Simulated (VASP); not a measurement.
Input of a VASP 6.6.1 run:

File INCAR:

```
SYSTEM = Mg
ALGO = Normal
EDIFF = 1E-8
ENCUT = 520
GGA = PS
GGA_COMPAT = .False.
ISIF = 2
ISMEAR = -1
LASPH = .True.
LCHARG = .False.
LEFG = .True.
LREAL = .False.
LWAVE = .False.
NBANDS = 7
NELM = 120
PREC = Accurate
SIGMA = 0.05
```

File KPOINTS:

```
k-points
0
Gamma
  16 16 16
  0 0 0
```

File POSCAR:

```
Mg
1.0
   -1.4765000000      1.4765000000      1.4617350000
    1.4765000000     -1.4765000000      1.4617350000
    1.4765000000      1.4765000000     -1.4617350000
Mg
1
Direct
    0.0000000000      0.0000000000      0.0000000000
```

Potentials or basis: VASP PAW PBE potentials, release 64 (Mg).

Command:

```console
$ cat potpaw_PBE.64/Mg/POTCAR > POTCAR
$ mpirun -np 1 vasp_std > vasp.out
```

**Question.** Predict the band gap on the k mesh.

**Answer.** Zero (bands 1 and 2 overlap by 4.80 eV).

**Question.** Predict the pressure.

**Answer.** 63.8 GPa.

Electric field gradients, principal values (V/Å²):
| atom | least | middle | greatest (by size) |
| --- | --- | --- | --- |
| 1 Mg | 0.282 | 0.282 | -0.564 |

Caveat: the cell differs from its parent crystal (zz strain of -1 %); the cell stands under pressure; without QUAD_EFG the Cq values of the log hold for a quadrupole moment of 1 mb, not for the nuclei; the PAW data sets were made with another functional, which shifts forces and pressure a little.

Cost: the VASP run behind this needed 30 s on one MPI rank of Intel Xeon 8481C. The host was shared, so the time is rough.
